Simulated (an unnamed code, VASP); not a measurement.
Two plane-wave programs on HgTe

```
Hg Te
1.0
     3.00707   -3.52604    0.00000
     3.00707    3.52604    0.00000
     0.00000    0.00000    5.72036
Hg Te
2 2
Direct
  0.33194 0.66806 0.75000
  0.66806 0.33194 0.25000
  0.77075 0.22925 0.75000
  0.22925 0.77075 0.25000
```

Alike in both runs: task single point; functional PBE; k mesh 12 × 12 × 10; occupations gaussian, width 0.15 eV; no spin polarisation.

```csv
,VASP,unnamed code
version,VASP 6.6.1,unnamed code
potentials or method,"VASP PAW PBE potentials, release 64 (Hg, Te)","scalar-relativistic, plane waves, PAW"
plane-wave cutoff (eV),520,420
valence electrons in the cell,36,72
```

The unnamed code gave:

| Quantity | Value |
| --- | --- |
| gap on the k mesh at the Fermi level (eV) | none |
| pressure (GPa) | 0.4 |
| traceless stress, the component that is largest in VASP (GPa) | 1.39 |
| rms of the force components (eV/Å) | 0.036 |

Question: Estimate VASP's values.

Answer: gap on the k mesh at the Fermi level (eV): none; pressure (GPa): 0.5; traceless stress, the component that is largest in VASP (GPa): 1.44; rms of the force components (eV/Å): 0.040.

Atom by atom the forces differ by 0.005 eV/Å (rms over components). A gap of «none» marks a metal or a gap that the smearing closes. The functional is the same, so the differences come from potentials, cutoffs and numerics. VASP's potentials hold 36 valence electrons a cell and the unnamed code's 72, so a difference there can come from the potentials and not from the codes.

Spin-orbit coupling is off throughout.

How long it took:

|  | VASP | unnamed code |
| --- | --- | --- |
| wall time | not given | 26 s |
| run on | 1 core | 1 thread |
| processor | virtual AMD Turin | AMD EPYC 9R45 (Zen 5) |
| launch command | `mpirun -np 1 vasp_std > vasp.out` | `dft run input.yaml --threads 1 --pin off --max-ram 2560MiB --backend cpu --events-out ev --progress --plain --runs-dir out` |

Each run was timed once on a host shared with other jobs, which can slow it. A time includes anything else that the run computed. The unnamed code was a development build. These times show the scale of the cost.
